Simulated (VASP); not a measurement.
Crystal: Cr.

```
Cr
1.0
     4.73394    0.00000    0.00000
     0.00000    4.73394    0.00000
     0.00000    0.00000    4.73394
Cr
8
Direct
  0.50000 0.50000 0.50000
  0.00000 0.00000 0.00000
  0.25000 0.00000 0.50000
  0.50000 0.25000 0.00000
  0.50000 0.75000 0.00000
  0.75000 0.00000 0.50000
  0.00000 0.50000 0.75000
  0.00000 0.50000 0.25000
```

| Item | Value |
| --- | --- |
| Program | VASP 6.6.1 |
| Task | relaxation of cell and atoms |
| Functional | PBEsol |
| Potentials or basis | VASP PAW PBE potentials, release 64 (Cr_pv) |
| Cutoff | 600 eV |
| k mesh | 4 × 4 × 4 |
| Occupations | gaussian, width 0.1 eV |
| Spin | no spin polarisation |

At the start: pressure -31.7 GPa; volume 13.26 Å³/atom.

Problem. How do energy, volume and symmetry change on relaxing?

Solution. Over 5 steps the energy falls by 227.8 meV/atom and the volume is 11.27 Å³/atom (-15.0 %); space group Pm-3n (No. 223, to 0.1 Å) before and after.

Step by step:
```csv
step,energy change (eV),largest force (eV/Å),pressure (GPa),volume (Å³)
1,0.0000,0.0000,-31.74,106.09
2,3.7892,0.0000,113.55,70.64
3,-1.8119,0.0000,-3.16,91.23
4,-1.8216,0.0000,-0.85,90.46
5,-1.8223,0.0000,0.05,90.16
```

Final structure:
```xyz
8
Lattice="4.4841 0.0000 0.0000 0.0000 4.4841 0.0000 0.0000 0.0000 4.4841" Properties=species:S:1:pos:R:3 pbc="T T T"
Cr    2.2420    2.2420    2.2420
Cr    0.0000    0.0000    0.0000
Cr    1.1210    0.0000    2.2420
Cr    2.2420    1.1210    0.0000
Cr    2.2420    3.3631    0.0000
Cr    3.3631    0.0000    2.2420
Cr    0.0000    2.2420    3.3631
Cr    0.0000    2.2420    1.1210
```

Caveat: the volume moved by over 15 % at a fixed basis, so the end points are rough; the PAW data sets were made with another functional, which shifts forces and pressure a little; the run has no spin polarisation.

Run time: the PBEsol cell relaxation behind this (8 atoms in its input) took 4.2 min of wall time on one MPI rank of Intel Xeon 6975P-C (Granite Rapids). The command was `mpirun -np 1 vasp_std > vasp.out`. The host was shared with other jobs.
